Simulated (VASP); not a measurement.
Sb: electric field gradients with LDA

Crystal: Sb.

```
CELL_PARAMETERS angstrom
2.15060 1.24165 3.74400
-2.15060 1.24165 3.74400
0.00000 -2.48330 3.74400
ATOMIC_POSITIONS crystal
Sb 0.23364 0.23364 0.23364
Sb 0.76636 0.76636 0.76636
```

- Program: VASP 6.6.1
- Task: electric field gradients
- Functional: LDA
- Potentials or basis: VASP PAW LDA potentials, release 64 (Sb_d_GW)
- Cutoff: 400 eV
- k mesh: 12 × 12 × 12
- Occupations: fermi-dirac, width 0.03 eV
- Spin: no spin polarisation
- Dipole correction: no
- Further INCAR settings: ALGO = Normal; EDIFF = 1e-08; NBANDS = 22

```yaml
Pressure: -1.1 GPa
Largest_force: 0.081 eV/Å
Band_gap_on_the_k_mesh: zero (bands 15 and 16 overlap by 0.27 eV)
Largest_electric_field_gradient_by_atom: Sb -46.0 V/Å²
```

Forces on the atoms (eV/Å):
```
Sb   0.000  0.000  0.081
Sb   0.000  0.000 -0.081
```

Stress tensor (GPa, compression positive):
```
-0.94  0.00  0.00
 0.00 -0.94  0.00
 0.00  0.00 -1.36
```

Levels at points of the mesh, in eV from the Fermi level:
| k point | band 13 | band 14 | band 15 | band 16 | band 17 | band 18 |
| --- | --- | --- | --- | --- | --- | --- |
| (0.00, 0.00, 0.00) | -2.05 | -1.79 | -1.79 | 2.11 | 2.70 | 2.70 |
| (0.50, 0.00, 0.00) | -1.91 | -1.80 | -0.28 | -0.22 | 0.18 | 0.49 |
| (0.50, 0.50, 0.00) | -5.46 | -3.75 | -3.66 | 1.56 | 4.93 | 5.50 |
| (0.50, 0.50, 0.50) | -1.29 | -1.29 | -0.50 | 0.12 | 0.12 | 1.10 |

Electric field gradients, principal values (V/Å²):
```tsv
atom	least	middle	greatest (by size)
1 Sb	22.978	22.978	-45.957
2 Sb	22.978	22.978	-45.957
```

It took 3.2 min on 1 thread of Intel(R) Xeon(R) Platinum 8488C (Sapphire Rapids), with other jobs on the host, peak memory 0.28 GiB.

Caveat: without QUAD_EFG the Cq values of the log hold for a quadrupole moment of 1 mb, not for the nuclei; spin-orbit coupling is left out, which moves the levels of the heavy elements.
